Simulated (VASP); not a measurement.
A run of VASP 6.6.1 is set up as follows.

File INCAR:

```
SYSTEM = Cd
ALGO     = Normal         ! electronic algorithm
EDIFF    = 1E-6           ! SCF threshold, eV
ENCUT    = 400            ! plane-wave cutoff, eV
GGA      = PS             ! functional
GGA_COMPAT= .False.      
ISIF     = 2              ! what is computed and relaxed
ISMEAR   = 0              ! smearing method
LASPH    = .True.         ! aspherical terms in the spheres
LCHARG   = .False.        ! write CHGCAR
LREAL    = .False.        ! projectors in reciprocal space
LWAVE    = .False.        ! write WAVECAR
NBANDS   = 51             ! bands
NELM     = 120            ! most SCF steps
PREC     = Accurate       ! precision mode
SIGMA    = 0.1            ! smearing width, eV
```

Contents of KPOINTS:

```
k-points
0
Gamma
  2 2 2
  0 0 0
```

Contents of POSCAR:

```
Cd
1.0
    3.2160580000      1.8567920000      4.8985740000
   -3.2160580000      1.8567920000      4.8985740000
    0.0000000000     -3.7135840000      4.8985740000
Cd
7
Direct
    0.0053830768     -0.0308302004      0.5305526910
   -0.0081665246      0.3714276867      0.0228777428
    0.0120475708      0.5020200775      0.4783060507
    0.5113665027     -0.0146628787     -0.0070319359
    0.5069967826      0.0156070129      0.4854885595
    0.4595498634      0.5187512211     -0.0015239652
    0.5128226044      0.5126870347      0.4913307720
```

Potentials or basis: VASP PAW PBE potentials, release 64 (Cd).

The run is started by

```console
$ cat potpaw_PBE.64/Cd/POTCAR > POTCAR
$ mpirun -np 1 vasp_std > vasp.out
```

(1) Estimate the largest force.

(2) Estimate the band gap on the k mesh.

Answers

(1) 0.216 eV/Å.

(2) zero (bands 42 and 43 overlap by 3.03 eV).

Caveat: the k points lie up to 0.60 Å⁻¹ apart, too coarse for converged energies and pressures of a metal; the PAW data sets were made with another functional, which shifts forces and pressure a little.

The PBEsol single point behind this (7 atoms in its input) needed 53 s of wall time on one MPI rank of Intel Xeon 8481C. The host was shared with other jobs, which can slow a run.
